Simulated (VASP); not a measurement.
Input of a VASP 6.6.1 run:

File INCAR:

```
SYSTEM = TaS2
PREC = Accurate
ENCUT = 400
EDIFF = 1E-6
ISMEAR = 0
SIGMA = 0.04
LREAL = .False.
LASPH = .True.
NELM = 120
ALGO = Normal
ISIF = 2
LWAVE = .False.
LCHARG = .True.
LDIPOL = .True.
IDIPOL = 3
DIPOL = 0.5 0.5 0.346
GGA = PE
IVDW = 13
LELF = .True.
LVHAR = .True.
LVACPOTAV = .True.
NBANDS = 18
GGA_COMPAT = .False.
NELMDL = -8
```

The input KPOINTS:

```
regular mesh
0
Gamma
  12 12 1
  0 0 0
```

Contents of POSCAR:

```
TaS2
1.0
    3.2901700926      0.0000000000      0.0000000000
   -1.6450850463      2.8493708830      0.0000000000
    0.0000000000      0.0000000000     25.9000000000
S Ta
2 1
Direct
    0.6666666667      0.3333333333      0.2852415162
    0.6666666667      0.3333333333      0.4067825791
    0.3333333333      0.6666666667      0.3460284581
```

Potentials or basis: VASP PAW PBE potentials, release 64 (S, Ta_pv).

Command:

```console
$ cat potpaw_PBE.64/S/POTCAR potpaw_PBE.64/Ta_pv/POTCAR > POTCAR
$ mpirun -np 1 vasp_std > vasp.out
```

(1) What does it give for the dispersion energy per atom?

(2) What does it give for the largest force?

## Answers

(1) -0.245 eV.

(2) 0.010 eV/Å.

Cost: the PBE+D4 single point behind this (3 atoms in its input) took 2.6 min of wall time on one MPI rank of Intel Xeon 6975P-C. The host was shared, so the time is rough.
